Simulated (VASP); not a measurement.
# Zr2BN3: single point with PBE

The system is Zr2BN3.

```
CELL_PARAMETERS angstrom
3.05205 0.00000 0.00000
-1.52603 2.64315 0.00000
0.00000 0.00000 7.55059
ATOMIC_POSITIONS crystal
Zr 0.33333 0.66667 0.67699
Zr 0.66667 0.33333 0.32301
B 0.00000 0.00000 0.00000
N 0.33333 0.66667 0.12663
N 0.66667 0.33333 0.87337
N 0.00000 0.00000 0.50000
```

The cell was generated, and may not be a known phase.

```
Program             : VASP 6.6.1
Task                : single point
Functional          : PBE
Potentials or basis : VASP PAW PBE potentials, release 64 (Zr_sv, B, N)
Cutoff              : 520 eV
k mesh              : 12 × 12 × 6
Occupations         : gaussian, width 0.1 eV
Spin                : no spin polarisation
```

The pressure is 0.2 GPa and the largest force is 0.011 eV/Å. The band gap on the k mesh is zero (bands 21 and 22 overlap by 1.21 eV).

Forces on the atoms (eV/Å):
```
Zr   0.000  0.000  0.007
Zr   0.000  0.000 -0.007
B    0.000  0.000  0.000
N    0.000  0.000 -0.011
N    0.000  0.000  0.011
N    0.000  0.000  0.000
```

Levels at points of the mesh, in eV from the Fermi level:
| k point | band 17 | band 18 | band 19 | band 20 | band 21 | band 22 | band 23 | band 24 | band 25 | band 26 |
| --- | --- | --- | --- | --- | --- | --- | --- | --- | --- | --- |
| (0.00, 0.00, 0.00) | -3.27 | -2.70 | -2.70 | -1.70 | -0.82 | 0.49 | 0.49 | 0.97 | 1.92 | 2.25 |
| (0.50, 0.00, 0.00) | -4.28 | -3.49 | -3.34 | -2.86 | -2.63 | 0.80 | 1.61 | 3.98 | 4.38 | 4.64 |
| (0.00, 0.00, 0.50) | -3.36 | -3.36 | -2.49 | -2.49 | 0.06 | 0.65 | 0.65 | 1.61 | 1.69 | 1.75 |
| (0.50, 0.00, 0.50) | -5.23 | -5.18 | -2.59 | -2.24 | -1.90 | 0.13 | 2.00 | 3.46 | 3.76 | 4.45 |

Wall time 65 s on 1 thread of Intel(R) Xeon(R) 6975P-C (Granite Rapids), on a shared host, peak memory 0.27 GiB.
